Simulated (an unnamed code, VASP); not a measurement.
# Two plane-wave programs on Ta

INCAR

```
SYSTEM = Ta
PREC = Accurate
ENCUT = 520
EDIFF = 1E-7
ISMEAR = 0
SIGMA = 0.15
LREAL = .False.
LASPH = .True.
NELM = 60
ALGO = Fast
ISIF = 2
LWAVE = .False.
LCHARG = .True.
GGA = PE
LELF = .True.
LVHAR = .True.
NBANDS = 12
```

File KPOINTS:

```
Automatic mesh
0
Gamma
  26 26 26
  0 0 0
```

Contents of POSCAR:

```
Ta
1.0
   -1.5266432345      1.5266432345      1.6593948201
    1.5266432345     -1.5266432345      1.6593948201
    1.5266432345      1.5266432345     -1.6593948201
Ta
1
Direct
    0.0000000000      0.0000000000      0.0000000000
```

Input for the unnamed code:

```yaml
crystal:
  lattice:
    - [-1.5266432345, 1.5266432345, 1.6593948201]
    - [1.5266432345, -1.5266432345, 1.6593948201]
    - [1.5266432345, 1.5266432345, -1.6593948201]
  atoms:
    - { symbol: Ta, position: [0.0, 0.0, 0.0] }
basis:
  ecutwfc: 420
kpoints:
  mp_grid: { grid: [26, 26, 26] }
hamiltonian:
  xc: pbe
scf:
  occupations: { method: gaussian, width: 0.15 }
output:
  forces: true
  stress: true
  eigenvalues: true
```

Change from the starting cell: strain -0.080 along x and y, +0.000 along z, atoms carried along.

Alike in both runs: task single point; functional PBE; k mesh 26 × 26 × 26; occupations gaussian, width 0.15 eV; no spin polarisation.

|  | VASP | unnamed code |
| --- | --- | --- |
| version | VASP 6.6.1 | unnamed code |
| potentials or method | VASP PAW PBE potentials, release 64 (Ta_pv) | scalar-relativistic, plane waves, PAW |
| plane-wave cutoff (eV) | 520 | 420 |
| valence electrons in the cell | 11 | 13 |

|  | VASP | unnamed code | unnamed code less VASP |
| --- | --- | --- | --- |
| gap on the k mesh at the Fermi level (eV) | none | none | - |
| pressure (GPa) | 45.9 | 45.4 | -0.52 |
| traceless stress, the component that is largest in VASP (GPa) | -9.49 | -9.51 | -0.021 |

A gap of «none» marks a metal or a gap that the smearing closes. Both programs put the cell under a high pressure, so it lies far from rest at this level. VASP's potentials hold 11 valence electrons a cell and the unnamed code's 13, so a difference there can come from the potentials and not from the codes.

Neither program's run includes spin-orbit coupling.

Time and hardware:

|  | unnamed code | VASP |
| --- | --- | --- |
| wall time | 12 s | not given |
| run on | 2 threads | 1 core |
| processor | Intel Xeon at 2.5 GHz (Skylake/Cascade Lake) | Intel Xeon 8259CL |
| launch command | `dft run input.yaml --threads 2 --pin off --max-ram 5120MiB --backend cpu --events-out ev --progress --plain --runs-dir out` | `mpirun -np 1 vasp_std > vasp.out` |

Each time is that of a single run on a shared host, so it is rough. A time includes anything else that the run computed. The unnamed code was a development build. These times show the scale of the cost.
